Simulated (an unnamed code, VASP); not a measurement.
**In: VASP beside the unnamed code**

```
CELL_PARAMETERS angstrom
-1.64241 1.62615 2.47395
1.64241 -1.62615 2.47395
1.64241 1.62615 -2.47395
ATOMIC_POSITIONS crystal
In 0.00000 0.00000 0.00000
```

Change from the starting cell: strain +0.0100 x Voigt [1, 0, 0, 0, 0, 0], atoms carried along.

Alike in both runs: task single point; functional PBE; k mesh 20 × 20 × 20; occupations gaussian, width 0.15 eV; no spin polarisation.

```csv
,VASP,unnamed code
version,VASP 6.6.1,unnamed code
potentials or method,"VASP PAW PBE potentials, release 64 (In_d)","scalar-relativistic, plane waves, PAW"
plane-wave cutoff (eV),520,420
valence electrons in the cell,13,13
```

VASP gave:

* gap on the k mesh at the Fermi level (eV): none
* pressure (GPa): 1.5
* traceless stress, the component that is largest in VASP (GPa): 0.17

Question: Estimate the unnamed code's values.

Answer: gap on the k mesh at the Fermi level (eV): none; pressure (GPa): 1.6; traceless stress, the component that is largest in VASP (GPa): 0.17.

A gap of «none» marks a metal or a gap that the smearing closes.

Run times:

- unnamed code: 15 s of wall time on 1 thread of an Arm Neoverse V2, started by `dft run input.yaml --threads 1 --pin off --max-ram 2560MiB --backend cpu --events-out ev --progress --plain --runs-dir out`.

Each time is that of a single run on a host shared with other jobs, which can slow it. A time includes anything else that the run computed. The unnamed code was a development build.
